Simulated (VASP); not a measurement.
Here is a VASP 6.6.1 calculation.

File INCAR:

```
PREC = Accurate ; ENCUT = 520
EDIFF = 1E-6 ; ISMEAR = 0
SIGMA = 0.1 ; LREAL = F
LASPH = T ; NELM = 80
ALGO = Normal ; ISIF = 2
LWAVE = F ; LCHARG = F
LDIPOL = T ; IDIPOL = 3
DIPOL = 0.5 0.5 0.350 ; GGA = PE
IBRION = 2 ; NSW = 36
EDIFFG = -0.025 ; KPAR = 4
```

File KPOINTS:

```
Automatic mesh
0
Gamma
  9 6 1
```

Contents of POSCAR:

```
Nb4H
1.0
    2.9829001615      0.0000000000      0.0000000000
    0.0000000000      4.2184578637      0.0000000000
    0.0000000000      0.0000000000     19.8127690725
Nb H
4 1
Selective dynamics
Direct
    0.5000000000      0.5000000000      0.2018900026  F F F
    0.0000000000      0.0000000000      0.2771672178  F F F
    0.5000000000      0.5000000000      0.3569599732  F F F
    0.0000000000      0.0000000000      0.4195662425  F F F
    0.3333333333      0.1000000000      0.4938786462  F F T
```

Potentials or basis: VASP PAW PBE potentials, release 64 (Nb_sv, H).

Launch:

```console
$ cat potpaw_PBE.64/Nb_sv/POTCAR potpaw_PBE.64/H/POTCAR > POTCAR
$ mpirun -np 4 vasp_std > vasp.out
```

**Question.** Estimate the band gap on the k mesh.

**Answer.** Zero (an odd number of electrons rules out a gap without spin polarisation).

**Question.** What does it give for the energy gained by relaxing?

**Answer.** 0.1 meV/atom.

The path:
```tsv
step	energy change (eV)	largest force on free atoms (eV/Å)	pressure (GPa)
1	0.0000	0.0591	-2.43
2	-0.0001	0.0398	-2.42
3	-0.0003	0.0013	-2.40
```

The PBE relaxation behind this (5 atoms in its input) took 4.3 min of wall time on 4 MPI ranks of AMD EPYC 7R13 (Zen 3). The host was shared with other jobs, which can slow a run.
